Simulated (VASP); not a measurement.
# TiN (Fm-3m) in VASP: a series of runs

Runs on TiN. Level: LDA. Tasks: relaxation of cell and atoms, single point.

Everything below comes from runs of VASP 6.6.1. Logs are shortened: lines on timing, memory, paths and dates and some standing lists are left out, and cuts for length are marked.

## 1. The cell of the first run

The structure is cubic, space group Fm-3m (No. 225). Conventional cell: a = 4.238 Å, b = 4.238 Å, c = 4.238 Å, α = 90.00°, β = 90.00°, γ = 90.00°. Ti (site symmetry m-3m) has 6 N at 2.12 Å within 2.8 Å. Within 2.8 Å of N (site symmetry m-3m) lie 6 Ti at 2.12 Å.

## 2. Relaxation of cell and atoms, LDA

INCAR reads:

```
  PREC = Accurate
  ENCUT = 600
  EDIFF = 1E-7
  ISMEAR = -1
  SIGMA = 0.1
  LREAL = False
  LASPH = True
  NELM = 120
  ALGO = Normal
  ISIF = 3
  LWAVE = False
  LCHARG = False
  GGA = CA
  IBRION = 2
  NSW = 100
  EDIFFG = -0.002
  GGA_COMPAT = False
  NELMIN = 4
```

KPOINTS reads:

```
regular mesh
0
Gamma
  14 14 14
```

POSCAR reads:

```
TiN
1.0
    0.0000000000      2.1190000000      2.1190000000
    2.1190000000      0.0000000000      2.1190000000
    2.1190000000      2.1190000000      0.0000000000
Ti N
1 1
Direct
    0.0000000000      0.0000000000      0.0000000000
    0.5000000000      0.5000000000      0.5000000000
```

Potentials or basis: VASP PAW LDA potentials, release 64 (Ti_sv, N).

The run is started by

```bash
$ cat potpaw_LDA.64/Ti_sv/POTCAR potpaw_LDA.64/N/POTCAR > POTCAR
$ mpirun -np 1 vasp_std > vasp.out
```

OUTCAR:

```text
PREC = Accurate
   ENCUT = 600
   EDIFF = 1E-7
   ISMEAR = -1
   LREAL = False
   LASPH = True
   NELM = 120
   ISIF = 3
   GGA = CA
   IBRION = 2
   NSW = 100
   EDIFFG = -0.002
   NELMIN = 4

 ion  position               nearest neighbor table
   1  0.000  0.000  0.000-   2 2.12   2 2.12   2 2.12   2 2.12   2 2.12   2 2.12
   2  0.500  0.500  0.500-   1 2.12   1 2.12   1 2.12   1 2.12   1 2.12   1 2.12

  LATTYP: Found a face centered cubic cell.
 ALAT       =     4.2380000000

  Lattice vectors:

 A1 = (   0.0000000000,   2.1190000000,   2.1190000000)
 A2 = (   2.1190000000,   0.0000000000,   2.1190000000)
 A3 = (   2.1190000000,   2.1190000000,   0.0000000000)

Analysis of symmetry for initial positions (statically):
=====================================================================
 Subroutine PRICEL returns:
 Original cell was already a primitive cell.

 Routine SETGRP: Setting up the symmetry group for a
 face centered cubic supercell.

 Subroutine GETGRP returns: Found 48 space group operations
 (whereof 48 operations were pure point group operations)
 out of a pool of 48 trial point group operations.

The static configuration has the point symmetry O_h .

Analysis of symmetry for dynamics (positions and initial velocities):
=====================================================================
 Subroutine PRICEL returns:
 Original cell was already a primitive cell.

 Routine SETGRP: Setting up the symmetry group for a
 face centered cubic supercell.

 Subroutine GETGRP returns: Found 48 space group operations
 (whereof 48 operations were pure point group operations)
 out of a pool of 48 trial point group operations.

The dynamic configuration has the point symmetry O_h .

 Subroutine INISYM returns: Found 48 space group operations
 (whereof 48 operations are pure point group operations),
 and found     1 'primitive' translations

----------------------------------------------------------------------------------------

                                     Primitive cell

  volume of cell :      19.0293

  direct lattice vectors                    reciprocal lattice vectors
     0.000000000  2.119000000  2.119000000    -0.235960359  0.235960359  0.235960359
     2.119000000  0.000000000  2.119000000     0.235960359 -0.235960359  0.235960359
     2.119000000  2.119000000  0.000000000     0.235960359  0.235960359 -0.235960359

  length of vectors
     2.996718539  2.996718539  2.996718539     0.408695330  0.408695330  0.408695330

  position of ions in fractional coordinates (direct lattice)
     0.000000000  0.000000000  0.000000000
     0.500000000  0.500000000  0.500000000

  ion indices of the primitive-cell ions
   primitive index   ion index
                 1           1
                 2           2

----------------------------------------------------------------------------------------

 KPOINTS: regular mesh

Automatic generation of k-mesh.
 Grid dimensions read from file:
 generate k-points for:   14   14   14

 Generating k-lattice:

  Cartesian coordinates                     Fractional coordinates (reciprocal lattice)
    -0.016854311  0.016854311  0.016854311     0.071428571  0.000000000  0.000000000
     0.016854311 -0.016854311  0.016854311     0.000000000  0.071428571  0.000000000
     0.016854311  0.016854311 -0.016854311     0.000000000  0.000000000  0.071428571

  Length of vectors
     0.029192524  0.029192524  0.029192524

  Shift w.r.t. Gamma in fractional coordinates (k-lattice)
     0.000000000  0.000000000  0.000000000

 Subroutine IBZKPT returns following result:
 ===========================================

 Found    104 irreducible k-points:

 Following reciprocal coordinates:
            Coordinates               Weight
  0.000000  0.000000  0.000000      1.000000
  0.071429  0.000000  0.000000      8.000000
  0.142857  0.000000  0.000000      8.000000
  0.214286  0.000000  0.000000      8.000000
  0.285714  0.000000  0.000000      8.000000
  0.357143  0.000000  0.000000      8.000000
[... 16 lines left out ...]
  0.214286  0.142857  0.000000     24.000000
  0.285714  0.142857  0.000000     24.000000
 [... further k-points ...]
   k-points           NKPTS =    104   k-points in BZ     NKDIM =    104   number of bands    NBANDS=     12
   number of dos      NEDOS =    301   number of ions     NIONS =      2
   total plane-waves  NPLWV =  13824
   dimension x,y,z NGX =    24 NGY =   24 NGZ =   24
   dimension x,y,z NGXF=    48 NGYF=   48 NGZF=   48
   ions per type =               1   1
   NGX,Y,Z   is equivalent  to a cutoff of  13.31, 13.31, 13.31 a.u.
   NGXF,Y,Z  is equivalent  to a cutoff of  26.63, 26.63, 26.63 a.u.
 SYSTEM =  unknown system
   PREC   = accura    normal or accurate (medium, high low for compatibility)
   ISTART =      0    job   : 0-new  1-cont  2-samecut
   ICHARG =      2    charge: 1-file 2-atom 10-const
   ISPIN  =      1    spin polarized calculation?
   LNONCOLLINEAR =      F non collinear calculations
   LSORBIT =      F    spin-orbit coupling
   LASPH  =      T    aspherical Exc in radial PAW
   ENCUT  =  600.0 eV  44.10 Ry    6.64 a.u.   5.99  5.99  5.99*2*pi/ulx,y,z
   NELM   =    120;   NELMIN=  4; NELMDL= -5     # of ELM steps
   EDIFF  = 0.1E-06   stopping-criterion for ELM
   LREAL  =      F    real-space projection
   EDIFFG = -.2E-02   stopping-criterion for IOM
   NSW    =    100    number of steps for IOM
   IBRION =      2    ionic relax: 0-MD 1-quasi-New 2-CG
   NFREE  =      1    steps in history (QN), initial steepest desc. (CG)
   ISIF   =      3    stress and relaxation
   ISYM   =      2    0-nonsym 1-usesym 2-fastsym
   POTIM  = 0.5000    time-step for ionic-motion
   TEBEG  =    0.0;   TEEND  =   0.0 temperature during run
   PSTRESS=    0.0 pullay stress
   NELECT =      17.0000    total number of electrons
   NUPDOWN=      -1.0000    fix difference up-down
   EMIN   =  10.00;   EMAX   =-10.00  energy-range for DOS
   EFERMI =   0.00;   METHOD = LEGACY
   ISMEAR =    -1;   SIGMA  =   0.10  broadening in eV -4-tet -1-fermi 0-gaus
   EFERMI_NEDOS =   21; number of points for ismear=-14 and -15
   IALGO  =     38    algorithm
   IMIX   =      4    mixing-type and parameters
     AMIX     =   0.40;   BMIX     =  1.00
     AMIX_MAG =   1.60;   BMIX_MAG =  1.00
  volume/ion in A,a.u.               =       9.51        64.21
  Fermi-wavevector in a.u.,A,eV,Ry     =   1.576704  2.979539 33.824024  2.485996
  Thomas-Fermi vector in A             =   2.677497
   LORBIT       =      0    0 simple, 1 ext, 2 COOP (PROOUT), +10 PAW based schemes
   GGA     = CA    functional components
   LHFCALC =     F    Hartree Fock is set to
   AEXX    =    0.0000 exact exchange contribution
   IVDW    =     0    specifies the selected vdW correction
   LEPSILON=     F    determine dielectric tensor
   LRPA    =     F    only Hartree local field effects (RPA)
 conjugate gradient relaxation of ions
 non-spin polarized calculation
  energy-cutoff  :      600.00
  volume of cell :       19.03
 maximum number of plane-waves:       647
   NGX = 11   NGY = 11   NGZ = 11

--------------------------------------- Ionic step        1  -------------------------------------------

 number of electron      17.0000002 magnetization

 Free energy of the ion-electron system (eV)
  ---------------------------------------------------
  ext. energy  EPLUGINS =         0.00000000
  ---------------------------------------------------
  free energy    TOTEN  =       -21.65200646 eV

  energy without entropy =      -21.62259295  energy(sigma->0) =      -21.63729971

------------------------ aborting loop because EDIFF is reached ----------------------------------------

  FORCE on cell =-STRESS in cart. coord.  units (eV):
  Direction    XX          YY          ZZ          XY          YZ          ZX
  --------------------------------------------------------------------------------------
  -------------------------------------------------------------------------------------
  Total       -1.5023802     -1.5023802     -1.5023802     -0.0000000     -0.0000000     -0.0000000
  in kB     -126.4933133   -126.4933133   -126.4933133     -0.0000000     -0.0000000     -0.0000000
  external PRESSURE =    -126.4933133 kB  Pullay stress =       0.0000000 kB
[... 93 lines left out ...]
  energy  without entropy=      -21.6575023266  energy(sigma->0) =      -21.67143859

--------------------------------------- Ionic step        4  -------------------------------------------

 number of electron      16.9999996 magnetization

 Free energy of the ion-electron system (eV)
  ---------------------------------------------------
  ext. energy  EPLUGINS =         0.00000000
  ---------------------------------------------------
  free energy    TOTEN  =       -21.68538743 eV

  energy without entropy =      -21.65754473  energy(sigma->0) =      -21.67146608

 E-fermi :  11.8112     XC(G=0): -13.6276

 val. band max:       11.8081321682   @ k =  -0.0714   0.0714   0.0000
 cond. band min:      11.8402842563   @ k =   0.5000   0.2857   0.1429
 fundamental gap:      0.0321520880
 Fermi energy:        11.8111554931

 k-point     1 :       0.0000    0.0000    0.0000
  band No.  band energies     occupation
      1     -45.2585      2.00000
      2     -21.5774      2.00000
      3     -21.5774      2.00000
      4     -21.5774      2.00000
      5      -5.2926      2.00000
      6       9.7637      2.00000
      7       9.7637      2.00000
      8       9.7637      2.00000
      9      11.1331      1.99773
     10      11.1331      1.99773
     11      11.1331      1.99773
     12      12.4180      0.00462
[... 331 lines left out ...]
 k-point    24 :       0.2857    0.1429    0.0000
  band No.  band energies     occupation
      1     -45.1837      2.00000
      2     -21.9686      2.00000
      3     -21.6667      2.00000
      4     -21.6535      2.00000
      5      -4.0448      2.00000
      6       5.7120      2.00000
      7       7.5191      2.00000
      8       7.9069      2.00000
      9      10.9204      1.99973
     10      12.9909      0.00002
     11      13.4220      0.00000
     12      14.3956      0.00000

 [... further k-points ...]
[... 5 lines left out ...]
  --------------------------------------------------------------------------------------
  -------------------------------------------------------------------------------------
  Total       -0.0000468     -0.0000468     -0.0000468      0.0000000      0.0000000      0.0000000
  in kB       -0.0041181     -0.0041181     -0.0041181      0.0000000      0.0000000      0.0000000
  external PRESSURE =      -0.0041181 kB  Pullay stress =       0.0000000 kB
[... 17 lines left out ...]
  FREE ENERGIE OF THE ION-ELECTRON SYSTEM (eV)
  ---------------------------------------------------
  free  energy   TOTEN  =       -21.6853874336 eV

  energy  without entropy=      -21.6575447288  energy(sigma->0) =      -21.67146608

 reached required accuracy - stopping structural energy minimisation
```

Wall time 41 s (1 thread of Intel Xeon 8481C, shared host); peak memory 0.16 GiB.

Results:

| Item | Value |
| --- | --- |
| Free energy | -21.6854 eV |
| Relaxed volume | 9.11 Å³/atom |
| Relaxed cell | a = 2.953 Å, b = 2.953 Å, c = 2.953 Å, α = 60.00°, β = 60.00°, γ = 60.00° |
| Space group after relaxing (to 0.1 Å) | Fm-3m (No. 225) |
| Energy gained by relaxing | 16.7 meV/atom |
| Ionic steps | 4 |
| Pressure after relaxing | 0.0 GPa |
| Band gap on the k mesh | zero (an odd number of electrons rules out a gap without spin polarisation) |

Step by step:
```csv
step,energy change (eV),largest force (eV/Å),pressure (GPa),volume (Å³)
1,0.0000,0.0000,-12.65,19.03
2,0.0513,0.0000,24.38,17.03
3,-0.0334,0.0000,-0.27,18.23
4,-0.0334,0.0000,0.00,18.21
```

Final structure:
```
Ti N
1.0
     0.00000    2.08827    2.08827
     2.08827    0.00000    2.08827
     2.08827    2.08827    0.00000
Ti N
1 1
Direct
  0.00000 0.00000 0.00000
  0.50000 0.50000 0.50000
```

Caveat: an odd number of electrons without spin polarisation forces a metal; a magnetic or distorted state may lie lower. Zero-point motion and thermal expansion aren't in these numbers.

## 3. Single point, LDA

This run uses another cell than the first one, of 9.08 Å³/atom.

INCAR reads:

```
ALGO     = Normal         # electronic algorithm
EDIFF    = 1E-6           # SCF threshold, eV
ENCUT    = 600            # plane-wave cutoff, eV
GGA_COMPAT= False        
ISIF     = 2              # what is computed and relaxed
ISMEAR   = -1             # smearing method
LASPH    = True           # aspherical terms in the spheres
LCHARG   = False          # write CHGCAR
LREAL    = False          # projectors in reciprocal space
LWAVE    = False          # write WAVECAR
NBANDS   = 16             # bands
NELM     = 120            # most SCF steps
PREC     = Accurate       # precision mode
SIGMA    = 0.1            # smearing width, eV
```

KPOINTS reads:

```
k-points
0
Gamma
  14 14 14
```

POSCAR reads:

```
TiN
1.0
    0.0000000000      2.0860923620      2.0860923620
    2.0860923620      0.0000000000      2.0860923620
    2.0860923620      2.0860923620      0.0000000000
Ti N
1 1
Direct
    0.0000000000      0.0000000000      0.0000000000
    0.5000000000      0.5000000000      0.5000000000
```

Potentials or basis: VASP PAW LDA potentials, release 64 (Ti_sv, N).

The run is started by

```bash
$ cat potpaw_LDA.64/Ti_sv/POTCAR potpaw_LDA.64/N/POTCAR > POTCAR
$ mpirun -np 1 vasp_std > vasp.out
```

Wall time 17 s (1 thread of Intel Xeon 8481C, shared host); peak memory 0.16 GiB.

It converged, with:

```
Free energy            : -21.6838 eV
Pressure               : 1.0 GPa
Band gap on the k mesh : zero (an odd number of electrons rules out a gap without spin polarisation)
```

Levels at points of the mesh, in eV from the Fermi level:
```
           k point  band 5  band 6  band 7  band 8  band 9  band 10  band 11  band 12  band 13  band 14
(0.00, 0.00, 0.00)  -17.12   -2.05   -2.05   -2.05   -0.68    -0.68    -0.68     0.61     0.61     6.15
(0.50, 0.00, 0.00)  -14.37   -8.36   -5.73   -5.73    1.83     1.83     2.57     6.16     6.16     6.37
(0.50, 0.50, 0.00)  -15.68   -5.87   -3.31   -3.24   -3.24     1.77     2.60     2.60     4.06    11.28
```

Caveat: an odd number of electrons without spin polarisation forces a metal; a magnetic or distorted state may lie lower.

The gap in the log of VASP goes by the Fermi energy; the results here count the filled bands.